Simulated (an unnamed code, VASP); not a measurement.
KBr in VASP and in the unnamed code

```
K Br
1.0
     3.73426    0.00000    0.00000
     0.00000    3.73426    0.00000
     0.00000    0.00000    7.46852
K Br
2 2
Direct
  0.00000 0.00000 0.00000
  0.00000 0.00000 0.50000
  0.47091 0.50000 0.25000
  0.52909 0.50000 0.75000
```

Change from the starting cell: mode 4 frozen in at -0.111 Å, equal normal strain along x, y and z -0.0250.

Alike in both runs: task single point; functional LDA; k mesh 6 × 6 × 4; occupations gaussian, width 0.05 eV; no spin polarisation.

```csv
,VASP,unnamed code
version,VASP 6.6.1,unnamed code
potentials or method,"VASP PAW LDA potentials, release 64 (K_sv, Br)","scalar-relativistic, plane waves, PAW"
plane-wave cutoff (eV),520,420
valence electrons in the cell,32,32
```

The unnamed code gave:

```
gap on the k mesh at the Fermi level (eV)                     : 4.35
least direct gap on the mesh (eV)                             : 4.68
pressure (GPa)                                                : 2.3
traceless stress, the component that is largest in VASP (GPa) : 0.05
rms of the force components (eV/Å)                            : 0.068
```

**Question.** What did VASP give for the same quantities?

**Answer.** gap on the k mesh at the Fermi level (eV): 4.36; least direct gap on the mesh (eV): 4.70; pressure (GPa): 2.5; traceless stress, the component that is largest in VASP (GPa): 0.05; rms of the force components (eV/Å): 0.070.

LDA's correlation is that of Perdew and Zunger in VASP and of Perdew and Wang (1992) in the unnamed code. Atom by atom the forces differ by 0.002 eV/Å (rms over components).

Run times:

|  | VASP | unnamed code |
| --- | --- | --- |
| wall time | not given | 5.1 s |
| run on | 1 core | 1 thread |
| processor | Intel Xeon Platinum 8259CL (Skylake/Cascade Lake) | Arm Neoverse V1 |
| launch command | `mpirun -np 1 vasp_std > vasp.out` | `dft run input.yaml --threads 1 --pin off --max-ram 2048MiB --backend cpu --events-out ev --progress --plain --runs-dir out` |

Each run was timed once on a shared host, so it is rough. A run may also have computed things that aren't shown. The unnamed code was a development build. These times show the scale of the cost.
